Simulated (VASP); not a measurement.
# V (Im-3m) in VASP: further runs

V is run at these levels: PBE+U; tasks: single point.

All numbers are computed with VASP 6.6.1; they aren't measurements. Logs are shortened: lines on timing, memory, paths and dates and some standing lists are left out, and cuts for length are marked.

### 1 The cell of the first run

The structure is cubic, space group Im-3m (No. 229). The conventional cell has a = 3.024 Å, b = 3.024 Å, c = 3.024 Å, α = 90.00°, β = 90.00°, γ = 90.00°. V (site symmetry m-3m) has 14 V at 2.62 to 3.02 Å within 3.5 Å.

### 2 Single point, PBE+U, collinear spin, antiferromagnetic start

INCAR reads:

```
SYSTEM = V
PREC = Accurate ; ENCUT = 500
EDIFF = 1E-6 ; ISMEAR = -1
SIGMA = 0.1 ; LREAL = .False.
LASPH = .True. ; NELM = 200
ALGO = Normal ; ISIF = 2
LWAVE = .False. ; LCHARG = .False.
ISPIN = 2 ; MAGMOM = 2 -2
LORBIT = 11 ; LMAXMIX = 4
LDAU = .True. ; LDAUTYPE = 2
LDAUL = 2 ; LDAUU = 4.3
LDAUJ = 0 ; LDAUPRINT = 1
GGA = PE ; NBANDS = 24
GGA_COMPAT = .False.
```

KPOINTS reads:

```
Automatic mesh
0
Gamma
  10 10 10
  0 0 0
```

POSCAR reads:

```
V
1.0
    3.0240000000      0.0000000000      0.0000000000
    0.0000000000      3.0240000000      0.0000000000
    0.0000000000      0.0000000000      3.0240000000
V
2
Direct
    0.0000000000      0.0000000000      0.0000000000
    0.5000000000      0.5000000000      0.5000000000
```

Potentials or basis: VASP PAW PBE potentials, release 64 (V_sv).

The run is started by

```sh
$ cat potpaw_PBE.64/V_sv/POTCAR > POTCAR
$ mpirun -np 1 vasp_std > vasp.out
```

OUTCAR:

```text
SYSTEM = V
   PREC = Accurate
   ENCUT = 500
   EDIFF = 1E-6
   ISMEAR = -1
   LREAL = .False.
   LASPH = .True.
   NELM = 200
   ISIF = 2
   ISPIN = 2
   LORBIT = 11
   GGA = PE

 ion  position               nearest neighbor table
   1  0.000  0.000  0.000-   2 2.62   2 2.62   2 2.62   2 2.62   2 2.62   2 2.62   2 2.62   2 2.62

   2  0.500  0.500  0.500-   1 2.62   1 2.62   1 2.62   1 2.62   1 2.62   1 2.62   1 2.62   1 2.62

  LATTYP: Found a simple cubic cell.
 ALAT       =     3.0240000000

  Lattice vectors:

 A1 = (   3.0240000000,   0.0000000000,   0.0000000000)
 A2 = (   0.0000000000,   3.0240000000,   0.0000000000)
 A3 = (   0.0000000000,   0.0000000000,   3.0240000000)

Analysis of symmetry for initial positions (statically):
=====================================================================
 Subroutine PRICEL returns following result:

  LATTYP: Found a body centered cubic cell.
 ALAT       =     3.0240000000
[... 12 lines left out ...]
 Subroutine GETGRP returns: Found 48 space group operations
 (whereof 48 operations were pure point group operations)
 out of a pool of 48 trial point group operations.

The static configuration has the point symmetry O_h .

Analysis of symmetry for dynamics (positions and initial velocities):
=====================================================================
 Subroutine PRICEL returns following result:

  LATTYP: Found a body centered cubic cell.
 ALAT       =     3.0240000000
[... 12 lines left out ...]
 Subroutine GETGRP returns: Found 48 space group operations
 (whereof 48 operations were pure point group operations)
 out of a pool of 48 trial point group operations.

The dynamic configuration has the point symmetry O_h .

Analysis of structural, dynamic, and magnetic symmetry:
=====================================================================
 Subroutine PRICEL returns following result:

  LATTYP: Found a body centered cubic cell.
 ALAT       =     3.0240000000
[... 12 lines left out ...]
 Subroutine GETGRP returns: Found 48 space group operations
 (whereof 48 operations were pure point group operations)
 out of a pool of 48 trial point group operations.

The overall configuration has the point symmetry O_h .

 Subroutine INISYM returns: Found 48 space group operations
 (whereof 48 operations are pure point group operations),
 and found     2 'primitive' translations

----------------------------------------------------------------------------------------

                                     Primitive cell

  volume of cell :      13.8266

  direct lattice vectors                    reciprocal lattice vectors
     1.512000000  1.512000000 -1.512000000     0.330687831  0.330687831  0.000000000
    -1.512000000  1.512000000  1.512000000     0.000000000  0.330687831  0.330687831
     1.512000000 -1.512000000  1.512000000     0.330687831  0.000000000  0.330687831

  length of vectors
     2.618860821  2.618860821  2.618860821     0.467663215  0.467663215  0.467663215

  position of ions in fractional coordinates (direct lattice)
     0.000000000  0.000000000  0.000000000

  ion indices of the primitive-cell ions
   primitive index   ion index
                 1           1

----------------------------------------------------------------------------------------

 KPOINTS: Automatic mesh

Automatic generation of k-mesh.
 Grid dimensions read from file:
 generate k-points for:   10   10   10

 Generating k-lattice:

  Cartesian coordinates                     Fractional coordinates (reciprocal lattice)
     0.033068783  0.000000000  0.000000000     0.100000000  0.000000000  0.000000000
     0.000000000  0.033068783  0.000000000     0.000000000  0.100000000  0.000000000
     0.000000000  0.000000000  0.033068783     0.000000000  0.000000000  0.100000000

  Length of vectors
     0.033068783  0.033068783  0.033068783

  Shift w.r.t. Gamma in fractional coordinates (k-lattice)
     0.000000000  0.000000000  0.000000000

 Subroutine IBZKPT returns following result:
 ===========================================
[... 56 lines left out ...]
   POTIM  = 0.5000    time-step for ionic-motion
   TEBEG  =    0.0;   TEEND  =   0.0 temperature during run
   PSTRESS=    0.0 pullay stress
   NELECT =      26.0000    total number of electrons
   NUPDOWN=      -1.0000    fix difference up-down
   EMIN   =  10.00;   EMAX   =-10.00  energy-range for DOS
   EFERMI =   0.00;   METHOD = LEGACY
   ISMEAR =    -1;   SIGMA  =   0.10  broadening in eV -4-tet -1-fermi 0-gaus
   EFERMI_NEDOS =   21; number of points for ismear=-14 and -15
   IALGO  =     38    algorithm
   IMIX   =      4    mixing-type and parameters
     AMIX     =   0.40;   BMIX     =  1.00
     AMIX_MAG =   1.60;   BMIX_MAG =  1.00
  volume/ion in A,a.u.               =      13.83        93.31
  Fermi-wavevector in a.u.,A,eV,Ry     =   1.603802  3.030747 34.996657  2.572182
  Thomas-Fermi vector in A             =   2.700408
   LORBIT       =     11    0 simple, 1 ext, 2 COOP (PROOUT), +10 PAW based schemes
 LDA+U is selected, type is set to LDAUTYPE =  2
   angular momentum for each species LDAUL =     2
   U (eV)           for each species LDAUU =   4.3
   J (eV)           for each species LDAUJ =   0.0
   GGA     = PE    functional components
   LHFCALC =     F    Hartree Fock is set to
   AEXX    =    0.0000 exact exchange contribution
   IVDW    =     0    specifies the selected vdW correction
   LEPSILON=     F    determine dielectric tensor
   LRPA    =     F    only Hartree local field effects (RPA)
 spin polarized calculation
  energy-cutoff  :      500.00
  volume of cell :       27.65
 maximum number of plane-waves:       739
 NGX is ok and might be reduce to    24

 number of electron      25.9999995 magnetization      -0.0000000

atom =   1  type =  1  l = 2

 onsite density matrix

spin component  1

  0.7116  0.0000 -0.0000  0.0000  0.0000
  0.0000  0.7116  0.0000  0.0000  0.0000
 -0.0000  0.0000  0.3044  0.0000 -0.0000
  0.0000  0.0000  0.0000  0.7116  0.0000
  0.0000  0.0000 -0.0000  0.0000  0.3044

spin component  2

  0.0964  0.0000 -0.0000 -0.0000 -0.0000
  0.0000  0.0964 -0.0000 -0.0000 -0.0000
 -0.0000 -0.0000  0.0883 -0.0000  0.0000
 -0.0000 -0.0000 -0.0000  0.0964  0.0000
 -0.0000 -0.0000  0.0000  0.0000  0.0883

 occupancies and eigenvectors

  o =  0.0883  v =  0.0000  0.0000  0.0000  0.0000  0.0000 -0.0000  0.0000 -0.0177 -0.0000  0.9998      0.0000  0.0000  0.0000  0.0000  0.0000  0.0000  0.0000  0.0000  0.0000  0.0000
  o =  0.0883  v =  0.0000  0.0000  0.0000  0.0000  0.0000  0.0000  0.0000  0.9998 -0.0000  0.0177      0.0000  0.0000  0.0000  0.0000  0.0000  0.0000  0.0000  0.0000  0.0000  0.0000
  o =  0.0964  v =  0.0000  0.0000  0.0000  0.0000  0.0000  0.0083 -0.0193  0.0000  0.9998  0.0000      0.0000  0.0000  0.0000  0.0000  0.0000  0.0000  0.0000  0.0000  0.0000  0.0000
  o =  0.0964  v =  0.0000  0.0000  0.0000  0.0000  0.0000  0.0080 -0.9998  0.0000 -0.0193  0.0000      0.0000  0.0000  0.0000  0.0000  0.0000  0.0000  0.0000  0.0000  0.0000  0.0000
  o =  0.0964  v =  0.0000  0.0000  0.0000  0.0000  0.0000  0.9999  0.0082 -0.0000 -0.0081 -0.0000      0.0000  0.0000  0.0000  0.0000  0.0000  0.0000  0.0000  0.0000  0.0000  0.0000
  o =  0.3044  v =  0.0000 -0.0000  0.0232  0.0000  0.9997  0.0000  0.0000  0.0000  0.0000  0.0000      0.0000  0.0000  0.0000  0.0000  0.0000  0.0000  0.0000  0.0000  0.0000  0.0000
  o =  0.3044  v =  0.0000  0.0000  0.9997  0.0000 -0.0232  0.0000  0.0000  0.0000  0.0000  0.0000      0.0000  0.0000  0.0000  0.0000  0.0000  0.0000  0.0000  0.0000  0.0000  0.0000
  o =  0.7116  v =  0.0000  0.6109 -0.0000 -0.7917 -0.0000  0.0000  0.0000  0.0000  0.0000  0.0000      0.0000  0.0000  0.0000  0.0000  0.0000  0.0000  0.0000  0.0000  0.0000  0.0000
  o =  0.7116  v =  0.0000 -0.7917  0.0000 -0.6109 -0.0000  0.0000  0.0000  0.0000  0.0000  0.0000      0.0000  0.0000  0.0000  0.0000  0.0000  0.0000  0.0000  0.0000  0.0000  0.0000
  o =  0.7116  v =  1.0000  0.0000  0.0000  0.0000  0.0000  0.0000  0.0000  0.0000  0.0000  0.0000      0.0000  0.0000  0.0000  0.0000  0.0000  0.0000  0.0000  0.0000  0.0000  0.0000

atom =   2  type =  1  l = 2

 onsite density matrix

spin component  1

  0.0964  0.0000 -0.0000 -0.0000  0.0000
  0.0000  0.0964  0.0000 -0.0000 -0.0000
 -0.0000  0.0000  0.0883  0.0000  0.0000
 -0.0000 -0.0000  0.0000  0.0964  0.0000
  0.0000 -0.0000  0.0000  0.0000  0.0883

spin component  2

  0.7116 -0.0000 -0.0000 -0.0000 -0.0000
 -0.0000  0.7116  0.0000  0.0000  0.0000
 -0.0000  0.0000  0.3044  0.0000  0.0000
 -0.0000  0.0000  0.0000  0.7116 -0.0000
 -0.0000  0.0000  0.0000 -0.0000  0.3044

 occupancies and eigenvectors

  o =  0.0883  v = -0.0000  0.0000 -0.9984 -0.0000  0.0561  0.0000  0.0000  0.0000  0.0000  0.0000      0.0000  0.0000  0.0000  0.0000  0.0000  0.0000  0.0000  0.0000  0.0000  0.0000
  o =  0.0883  v =  0.0000  0.0000 -0.0561  0.0000 -0.9984  0.0000  0.0000  0.0000  0.0000  0.0000      0.0000  0.0000  0.0000  0.0000  0.0000  0.0000  0.0000  0.0000  0.0000  0.0000
  o =  0.0964  v =  1.0000 -0.0019 -0.0000  0.0000  0.0000  0.0000  0.0000  0.0000  0.0000  0.0000      0.0000  0.0000  0.0000  0.0000  0.0000  0.0000  0.0000  0.0000  0.0000  0.0000
  o =  0.0964  v = -0.0019 -1.0000 -0.0000 -0.0087 -0.0000  0.0000  0.0000  0.0000  0.0000  0.0000      0.0000  0.0000  0.0000  0.0000  0.0000  0.0000  0.0000  0.0000  0.0000  0.0000
  o =  0.0964  v =  0.0001  0.0087 -0.0000 -1.0000 -0.0000  0.0000  0.0000  0.0000  0.0000  0.0000      0.0000  0.0000  0.0000  0.0000  0.0000  0.0000  0.0000  0.0000  0.0000  0.0000
  o =  0.3044  v =  0.0000  0.0000  0.0000  0.0000  0.0000  0.0000  0.0000 -0.0162  0.0000  0.9999      0.0000  0.0000  0.0000  0.0000  0.0000  0.0000  0.0000  0.0000  0.0000  0.0000
  o =  0.3044  v =  0.0000  0.0000  0.0000  0.0000  0.0000  0.0000  0.0000 -0.9999  0.0000 -0.0162      0.0000  0.0000  0.0000  0.0000  0.0000  0.0000  0.0000  0.0000  0.0000  0.0000
  o =  0.7116  v =  0.0000  0.0000  0.0000  0.0000  0.0000  0.0000 -0.2624 -0.0000  0.9649 -0.0000      0.0000  0.0000  0.0000  0.0000  0.0000  0.0000  0.0000  0.0000  0.0000  0.0000
  o =  0.7116  v =  0.0000  0.0000  0.0000  0.0000  0.0000  0.0000 -0.9649 -0.0000 -0.2624  0.0000      0.0000  0.0000  0.0000  0.0000  0.0000  0.0000  0.0000  0.0000  0.0000  0.0000
  o =  0.7116  v =  0.0000  0.0000  0.0000  0.0000  0.0000  1.0000  0.0000  0.0000  0.0000  0.0000      0.0000  0.0000  0.0000  0.0000  0.0000  0.0000  0.0000  0.0000  0.0000  0.0000

 number of electron      25.9999995 magnetization       0.0000000

 Free energy of the ion-electron system (eV)
  ---------------------------------------------------
  ext. energy  EPLUGINS =         0.00000000
  ---------------------------------------------------
  free energy    TOTEN  =        -9.58471573 eV

  energy without entropy =       -9.46207825  energy(sigma->0) =       -9.52339699

 E-fermi :   9.6871     XC(G=0): -12.6079

 val. band max:        9.6857948423   @ k =   0.1000   0.1000   0.0000
 cond. band min:       9.7029738160   @ k =   0.4000   0.3000   0.3000
 fundamental gap:      0.0171789737
 Fermi energy:         9.6870900909

 spin component 1

 k-point     1 :       0.0000    0.0000    0.0000
  band No.  band energies     occupation
      1     -54.2633      1.00000
      2     -52.0789      1.00000
      3     -28.1263      1.00000
      4     -28.1263      1.00000
      5     -28.1263      1.00000
      6     -25.8894      1.00000
[... 1289 lines left out ...]
     23      27.0119      0.00000
     24      27.9218      0.00000

 [... further k-points ...]
[... 5 lines left out ...]
  --------------------------------------------------------------------------------------
  -------------------------------------------------------------------------------------
  Total        5.3092960      5.3092960      5.3092960     -0.0000000     -0.0000000      0.0000000
  in kB      307.6112114    307.6112114    307.6112114     -0.0000000     -0.0000000      0.0000000
  external PRESSURE =     307.6112114 kB  Pullay stress =       0.0000000 kB

 VOLUME and BASIS-vectors are now :
 -----------------------------------------------------------------------------
  energy-cutoff  :      500.00
  volume of cell :       27.65
      direct lattice vectors                 reciprocal lattice vectors
     3.024000000  0.000000000  0.000000000     0.330687831  0.000000000  0.000000000
     0.000000000  3.024000000  0.000000000     0.000000000  0.330687831  0.000000000
     0.000000000  0.000000000  3.024000000     0.000000000  0.000000000  0.330687831

 POSITION                                       TOTAL-FORCE (eV/Angst)
 -----------------------------------------------------------------------------------
      0.00000      0.00000      0.00000         0.000000      0.000000      0.000000
      1.51200      1.51200      1.51200        -0.000000     -0.000000     -0.000000
 -----------------------------------------------------------------------------------
    total drift:                                0.000000      0.000000     -0.000000

  FREE ENERGIE OF THE ION-ELECTRON SYSTEM (eV)
  ---------------------------------------------------
  free  energy   TOTEN  =        -9.5847157330 eV

  energy  without entropy=       -9.4620782499  energy(sigma->0) =       -9.52339699

 total charge

# of ion       s       p       d       tot
------------------------------------------
    1        2.342   6.176   3.181  11.699
    2        2.342   6.176   3.181  11.699
--------------------------------------------------
tot          4.684  12.352   6.361  23.398

 magnetization (x)

# of ion       s       p       d       tot
------------------------------------------
    1        0.046  -0.020   2.265   2.292
    2       -0.046   0.020  -2.265  -2.292
--------------------------------------------------
tot          0.000   0.000   0.000   0.000
```

Wall time 2.4 min (1 thread of Intel Xeon 8259CL, shared host); peak memory 0.18 GiB.

Results:

```
Free energy                                           : -9.5847 eV
Pressure                                              : 30.8 GPa
Band gap on the k mesh                                : zero (filled and empty bands overlap)
Net moment                                            : 0.00 μB per cell
Site moments                                          : V +2.29, -2.29 μB
Valence electrons inside the program's atomic spheres : V 11.70
```

Eigenvalues of the final occupation matrices:
| site | spin | trace | eigenvalues |
| --- | --- | --- | --- |
| site 1 d | 1 | 2.74 | 0.30 0.30 0.71 0.71 0.71 |
| site 1 d | 2 | 0.47 | 0.09 0.09 0.10 0.10 0.10 |
| site 2 d | 1 | 0.47 | 0.09 0.09 0.10 0.10 0.10 |
| site 2 d | 2 | 2.74 | 0.30 0.30 0.71 0.71 0.71 |

Caveat: the cell stands under pressure; the antiferromagnetic order is the one typed at the start, and another may lie lower; the U is typed as a test and isn't derived for this compound.

(Part 1 of 2 ends here.)
